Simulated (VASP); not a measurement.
Input of a VASP 6.6.1 run:

The input INCAR:

```
SYSTEM = Ti9S19
PREC = Accurate ; ENCUT = 400
EDIFF = 1E-6 ; ISMEAR = -1
SIGMA = 0.1 ; LREAL = .False.
LASPH = .True. ; NELM = 120
ALGO = Normal ; ISIF = 2
LWAVE = .False. ; LCHARG = .False.
GGA = CA ; NBANDS = 131
GGA_COMPAT = .False. ; NELMDL = -8
```

KPOINTS

```
Automatic mesh
0
Gamma
  2 2 1
  0 0 0
```

File POSCAR:

```
Ti9S19
1.0
   10.2300000000      0.0000000000      0.0000000000
   -5.1150000000      8.8594400000      0.0000000000
    0.0000000000      0.0000000000     14.9000000000
Ti S
9 19
Direct
    0.0157544539      0.0044070506      0.1526110738
    0.0041053731      0.3325421246      0.1523140268
   -0.0120423870      0.6531087744      0.1630840940
    0.3496580066      0.0262358569      0.1660535570
    0.3398891204      0.3549719847      0.1668613423
    0.3372110258      0.6890005463      0.2026860403
    0.6893377089      0.0022337755      0.1339983221
    0.6654952368      0.3336289878      0.1697641611
    0.6726677187      0.6680163758      0.1670722148
    0.2211560620      0.1207864154      0.2540369799
    0.1340228323      0.2396335434      0.0644239597
    0.2180514097      0.4333227608      0.2651790604
    0.1415612516      0.5783608219      0.0865740268
    0.1462061532      0.6900164119      0.2986254362
    0.1307835764      0.8852301048      0.0769659060
    0.5913004254      0.1200726005      0.2478458389
    0.4556065919      0.2360092737      0.0749244295
    0.5654675933      0.4541916871      0.2606728859
    0.4474835285      0.5765234597      0.0852228188
    0.5953345744      0.8104886991      0.2528286577
    0.4377158416      0.8798834915      0.0844776510
    0.8944981176      0.1105113867      0.2397902013
    0.7902242770      0.2384774884      0.0604462416
    0.8931120366      0.4320578953      0.2554258389
    0.7819172193      0.5554979773      0.0726675839
    0.9024889578      0.7918698022      0.2526024832
    0.7975367268      0.8836646560      0.0560718121
    0.3451510109      0.8944093532      0.3018742282
```

Potentials or basis: VASP PAW LDA potentials, release 64 (Ti_sv, S).

Run with:

```bash
$ cat potpaw_LDA.64/Ti_sv/POTCAR potpaw_LDA.64/S/POTCAR > POTCAR
$ mpirun -np 1 vasp_std > vasp.out
```

**Question.** Predict the largest force.

**Answer.** 0.430 eV/Å.

**Question.** Estimate the band gap on the k mesh.

**Answer.** 0.45 eV.

Forces in eV/Å, atoms in the order of the input:
```
Ti  -0.012  0.066  0.109
Ti   0.057  0.085 -0.005
Ti   0.019  0.095  0.056
Ti   0.034  0.004 -0.042
Ti   0.046  0.019 -0.009
Ti  -0.082 -0.047 -0.154
Ti  -0.076  0.084  0.398
Ti   0.071  0.184 -0.253
Ti  -0.099  0.100 -0.066
S    0.154 -0.091  0.031
S   -0.070 -0.142  0.066
S    0.035  0.000 -0.076
S   -0.083 -0.094 -0.108
S   -0.024 -0.111 -0.020
S    0.012  0.115  0.096
S   -0.110  0.098  0.135
S    0.069 -0.023 -0.098
S    0.045 -0.030 -0.062
S    0.063 -0.088 -0.077
S    0.035 -0.155  0.132
S   -0.011  0.033 -0.120
S   -0.042  0.042  0.217
S    0.031 -0.132  0.025
S   -0.040  0.103 -0.047
S   -0.079  0.084 -0.181
S   -0.037 -0.068  0.027
S   -0.244  0.079  0.187
S    0.337 -0.212 -0.163
```

The LDA single point behind this (28 atoms in its input) needed 62 min on one MPI rank of Intel Xeon 8259CL. The host was shared with other jobs.
